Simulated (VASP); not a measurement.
Crystal: InF (wurtzite type).

```
CELL_PARAMETERS angstrom
3.40481 0.00000 0.00000
-1.70240 2.94865 0.00000
0.00000 0.00000 5.54984
ATOMIC_POSITIONS crystal
In 0.33333 0.66667 0.00000
In 0.66667 0.33333 0.50000
F 0.33333 0.66667 0.37600
F 0.66667 0.33333 0.87600
```

* Program: VASP 6.6.1
* Task: relaxation of cell and atoms
* Functional: PBE
* Potentials or basis: VASP PAW PBE potentials, release 64 (In_d, F)
* Cutoff: 600 eV
* k mesh: 14 × 14 × 8
* Occupations: fermi-dirac, width 0.05 eV
* Spin: no spin polarisation

At the start: pressure 62.6 GPa; volume 13.93 Å³/atom.

Question: Where does the relaxation end?

Answer: Over 18 steps the energy falls by 1378.0 meV/atom and the volume is 24.45 Å³/atom (+75.5 %); space group P6_3mc (No. 186, to 0.1 Å) before and after.

The path:
```tsv
step	energy change (eV)	largest force (eV/Å)	pressure (GPa)	volume (Å³)
1	0.0000	0.2609	62.62	55.72
2	-5.2156	0.0102	-6.41	112.14
3	-5.4936	0.0363	1.76	94.86
4	-5.5113	0.0251	0.05	97.97
5	-5.5099	0.0219	-0.49	98.98
6	-5.5113	0.0211	0.06	97.94
7	-5.5113	0.0217	0.01	98.06
8	-5.5113	0.0210	0.01	98.04
9	-5.5114	0.0188	0.01	98.04
10	-5.5115	0.0106	-0.01	98.05
11	-5.5115	0.0058	-0.03	98.07
12	-5.5116	0.0026	0.00	98.06
13	-5.5118	0.0022	-0.01	98.06
14	-5.5120	0.0009	-0.04	98.08
15	-5.5121	0.0029	-0.14	98.10
16	-5.5121	0.0009	-0.12	98.09
17	-5.5122	0.0010	-0.07	97.99
18	-5.5122	0.0011	0.00	97.79
```

Final structure:
```cif
data_structure
_symmetry_space_group_name_H-M 'P 1'
_symmetry_Int_Tables_number 1
_cell_length_a 4.0647
_cell_length_b 4.0647
_cell_length_c 6.8347
_cell_angle_alpha 90.000
_cell_angle_beta 90.000
_cell_angle_gamma 120.000
_cell_volume 97.79
loop_
_atom_site_label
_atom_site_type_symbol
_atom_site_fract_x
_atom_site_fract_y
_atom_site_fract_z
_atom_site_occupancy
In1 In 0.33333 0.66667 0.00506 1
In2 In 0.66667 0.33333 0.50506 1
F1 F 0.33333 0.66667 0.37094 1
F2 F 0.66667 0.33333 0.87094 1
```

Caveat: the volume moved by over 15 % at a fixed basis, so the end points are rough.

The PBE cell relaxation behind this (4 atoms in its input) needed 14 min on one MPI rank of Intel Xeon 6975P-C (Granite Rapids). The command was `mpirun -np 1 vasp_std > vasp.out`. The host was shared, so the time is rough.
